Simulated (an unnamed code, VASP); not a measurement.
Two plane-wave programs on Ca2Ge3N

File INCAR:

```
PREC     = Accurate       # precision mode
ENCUT    = 1330           # plane-wave cutoff, eV
EDIFF    = 1E-7           # SCF threshold, eV
ISMEAR   = 0              # smearing method
SIGMA    = 0.1            # smearing width, eV
LREAL    = False          # projectors in reciprocal space
LASPH    = True           # aspherical terms in the spheres
NELM     = 120            # most SCF steps
ALGO     = Normal         # electronic algorithm
ISIF     = 3              # what is computed and relaxed
LWAVE    = False          # write WAVECAR
LCHARG   = False          # write CHGCAR
GGA      = PE             # functional
IBRION   = 2              # ionic algorithm
NSW      = 90             # ionic steps
EDIFFG   = -0.04          # ionic threshold
GGA_COMPAT= False        
NELMIN   = 4
```

File KPOINTS:

```
Automatic mesh
0
Gamma
  6 6 2
```

POSCAR

```
Ca2Ge3N
1.0
    4.0437377600      0.0000000000      0.0000000000
   -2.0218688800      3.5019796300      0.0000000000
    0.0000000000      0.0000000000      8.7632912400
Ca Ge N
2 3 1
Direct
    0.3333333300      0.6666666700      0.5000000000
    0.6666666700      0.3333333300      0.5000000000
    0.0000000000      0.0000000000      0.3052262900
    0.0000000000      0.0000000000      0.6947737100
    0.0000000000      0.0000000000      0.5000000000
    0.0000000000      0.0000000000      0.0000000000
```

Input for the unnamed code:

```yaml
crystal:
  lattice:
    - [4.04373776, 0.0, 0.0]
    - [-2.02186888, 3.50197963, 0.0]
    - [0.0, 0.0, 8.76329124]
  atoms:
    - { symbol: Ca, position: [0.33333333, 0.66666667, 0.5] }
    - { symbol: Ca, position: [0.66666667, 0.33333333, 0.5] }
    - { symbol: Ge, position: [0.0, 0.0, 0.30522629] }
    - { symbol: Ge, position: [0.0, 0.0, 0.69477371] }
    - { symbol: Ge, position: [0.0, 0.0, 0.5] }
    - { symbol: "N", position: [0.0, 0.0, 0.0] }
basis:
  ecutwfc: 420
kpoints:
  mp_grid: { grid: [6, 6, 2] }
hamiltonian:
  xc: pbe
scf:
  occupations: { method: gaussian, width: 0.1 }
  lower_state_search: "off"
output:
  forces: true
  stress: true
  eigenvalues: true
relax:
  adjacent_minimum: "off"
  f_tol: 0.04
  max_steps: 70
  cell: { stress_tol: 0.4 }
```

Alike in both runs: task relaxation of cell and atoms; functional PBE; k mesh 6 × 6 × 2; occupations gaussian, width 0.1 eV; no spin polarisation.

```csv
,VASP,unnamed code
version,VASP 6.6.1,unnamed code
potentials or method,"VASP PAW PBE potentials, release 64 (Ca_sv, Ge_d, N_h)","scalar-relativistic, plane waves, PAW"
plane-wave cutoff (eV),1330,420
valence electrons in the cell,67,67
```

|  | VASP | unnamed code | unnamed code less VASP |
| --- | --- | --- | --- |
| gap on the k mesh at the Fermi level, each at its own relaxed structure (eV) | none | none | - |
| relaxed volume (Å³/atom) | 45.60 | 36.11 | -9.482 |
| relaxed length of the cell vector where the two differ most in proportion (Å) | 11.324 | 8.551 | -2.7726 |

A gap of «none» marks a metal or a gap that the smearing closes. One of these differences is far larger than is usual between the two programs; its cause wasn't traced.

Noted on VASP's run: the volume moved by over 15 %.

How long it took:

|  | unnamed code | VASP |
| --- | --- | --- |
| wall time | 113 s | not given |
| run on | 1 thread | 1 core |
| processor | Intel Xeon Platinum 8259CL (Skylake/Cascade Lake) | Intel Xeon 6975P-C (Granite Rapids) |
| launch command | `dft run input.yaml --threads 1 --pin off --max-ram 2560MiB --backend cpu --events-out ev --progress --plain --runs-dir out` | `mpirun -np 1 vasp_std > vasp.out` |

Each run was timed once on a host shared with other jobs, which can slow it. The unnamed code's time covers its whole relaxation, of 15 steps. The unnamed code was a development build. These times show the scale of the cost.
